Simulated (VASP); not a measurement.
Input of a VASP 6.6.1 run:

INCAR

```
SYSTEM = Sn9O16
PREC     = Accurate       ! precision mode
ENCUT    = 520            ! plane-wave cutoff, eV
EDIFF    = 1E-7           ! SCF threshold, eV
ISMEAR   = 0              ! smearing method
SIGMA    = 0.01           ! smearing width, eV
LREAL    = Auto         
LASPH    = .True.         ! aspherical terms in the spheres
NELM     = 150            ! most SCF steps
ALGO     = Normal         ! electronic algorithm
ISIF     = 2              ! what is computed and relaxed
LWAVE    = .False.        ! write WAVECAR
LCHARG   = .True.         ! write CHGCAR
ISPIN    = 2              ! spin polarisation
MAGMOM   = 0 0 0 0 0 0 0 0 0.2 0 0 0.2 0 0.2 0 0 0 0 0 0.2 0 0.2 0 0 0 ! initial moments
LORBIT   = 11             ! projections on sites
GGA      = PE             ! functional
LVHAR    = .True.       
NBANDS   = 133            ! bands
NELECT   = 221.0        
KPAR     = 4
```

KPOINTS

```
Automatic mesh
0
Gamma
  3 3 3
  0 0 0
```

File POSCAR:

```
Sn9O16
1.0
   -4.8271903414     -4.8271903414      0.0000000000
    4.8271903414     -4.8271903414      0.0000000000
    0.0000000000      4.8271903414      6.4763045005
Sn O
9 16
Direct
    0.2357329597      0.6017565223      0.2437654078
    0.3703282243      0.8797791034      0.7491400914
    0.5948665171      0.1384714461      0.2437728783
    0.8649690398      0.3744237384      0.7384212812
   -0.0044757369      0.0393423438     -0.0096441497
    0.2489502597      0.2927640390      0.4971881953
    0.4762315777      0.4604393889     -0.0348600654
    0.7548477581      0.7391017298      0.5224105826
    0.9097440619      0.8275136906      0.2437800338
    0.0852368083      0.3442893379      0.2437678952
    0.3260058408      0.5797991555      0.7553364471
    0.6046217319      0.8139769965      0.2437750780
    0.8144439966      0.0682474408      0.7322181674
    0.1597191963      0.9865144838      0.2437722828
    0.3868427548      0.1608829439      0.7123576058
    0.5996337829      0.4407768288      0.2437758362
    0.9182547720      0.6923028297      0.7751796500
    0.1756028266      0.3920392926     -0.0573085381
    0.4766670601      0.6931160575      0.5448465122
    0.7025771300     -0.0233892881      0.0168169852
    0.9295469426      0.2035474574      0.4707360999
    0.7746366570      0.5187223041     -0.0209127249
    0.0393204221      0.7834080463      0.5084703448
    0.2976542086      0.0289024986     -0.0116227192
    0.5530644947      0.2843055137      0.4991750254
```

Potentials or basis: VASP PAW PBE potentials, release 64 (Sn_d, O).

Launch:

```bash
$ cat potpaw_PBE.64/Sn_d/POTCAR potpaw_PBE.64/O/POTCAR > POTCAR
$ mpirun -np 4 vasp_std > vasp.out
```

Task: Predict the largest force.

Result: 0.091 eV/Å.

Task: Predict the net moment.

Result: 0.00 μB per cell.

Forces in eV/Å, atoms in the order of the input:
```
Sn   0.085 -0.034 -0.003
Sn  -0.003  0.005  0.002
Sn  -0.005  0.020  0.000
Sn   0.001 -0.006 -0.003
Sn  -0.001  0.006 -0.021
Sn  -0.007 -0.001  0.027
Sn   0.005  0.002  0.028
Sn   0.018 -0.003 -0.025
Sn  -0.015 -0.022  0.006
O    0.026  0.005 -0.003
O    0.032 -0.010  0.016
O    0.021  0.037  0.000
O    0.031 -0.011 -0.013
O   -0.057 -0.017 -0.002
O   -0.019  0.009 -0.036
O    0.007 -0.011 -0.002
O   -0.018  0.011  0.035
O   -0.023  0.021 -0.027
O   -0.022  0.024  0.024
O   -0.011  0.002 -0.013
O   -0.010  0.001  0.010
O   -0.031 -0.019 -0.003
O   -0.030 -0.021  0.004
O    0.013  0.004 -0.004
O    0.015  0.008  0.002
```

Caveat: the cell carries a net charge on a neutralising background, which shifts energy and pressure; the cell differs from its parent crystal (with an interstitial atom, then relaxed in part).

Run time: the PBE single point behind this (25 atoms in its input) took 16 min of wall time on 4 MPI ranks of Intel Xeon Platinum 8259CL (Skylake/Cascade Lake). The host was shared, so the time is rough.
